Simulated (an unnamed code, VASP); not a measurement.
One calculation of B2AsH2, two programs

```xyz
5
Lattice="3.2022 0.0000 0.0000 -1.6011 2.7732 0.0000 0.0000 0.0000 5.5197" Properties=species:S:1:pos:R:3 pbc="T T T"
B     1.6011    0.9244    3.2772
B     0.0000    1.8488    2.2425
H     1.6011    0.9244    1.3458
H     0.0000    1.8488    4.1738
As    0.0000    0.0000    0.0000
```

Change from the starting cell: species swapped into the CdCu2Se2 type (P-3m1, No. 164).

Alike in both runs: task single point; functional PBE; k mesh 6 × 6 × 4; occupations gaussian, width 0.1 eV; no spin polarisation.

|  | VASP | unnamed code |
| --- | --- | --- |
| version | VASP 6.6.1 | unnamed code |
| potentials or method | VASP PAW PBE potentials, release 64 (B, H, As) | scalar-relativistic, plane waves, PAW |
| plane-wave cutoff (eV) | 520 | 420 |
| valence electrons in the cell | 13 | 23 |

The unnamed code gave:

```
gap on the k mesh at the Fermi level (eV)                     : none
pressure (GPa)                                                : -20.2
traceless stress, the component that is largest in VASP (GPa) : -5.25
rms of the force components (eV/Å)                            : 0.949
```

**Question.** Which values does VASP return?

**Answer.** gap on the k mesh at the Fermi level (eV): none; pressure (GPa): -20.3; traceless stress, the component that is largest in VASP (GPa): -5.24; rms of the force components (eV/Å): 0.949.

Atom by atom the forces differ by 0.001 eV/Å (rms over components). A gap of «none» marks a metal or a gap that the smearing closes. The functional is the same, so the differences come from potentials, cutoffs and numerics. VASP's potentials hold 13 valence electrons a cell and the unnamed code's 23, so a difference there can come from the potentials and not from the codes.

The k mesh is coarse, so the values compare programs but aren't converged.

Time and hardware:

|  | VASP | unnamed code |
| --- | --- | --- |
| wall time | not given | 2.9 s |
| run on | 1 core | 1 thread |
| processor | Intel Xeon 8259CL | Intel Xeon at 2.5 GHz (Skylake/Cascade Lake) |
| launch command | `mpirun -np 1 vasp_std > vasp.out` | `dft run input.yaml --threads 1 --pin off --max-ram 2560MiB --backend cpu --events-out ev --progress --plain --runs-dir out` |

Each run was timed once on a host shared with other jobs, which can slow it. A run may also have computed things that aren't shown. The unnamed code was a development build. These times show the scale of the cost.
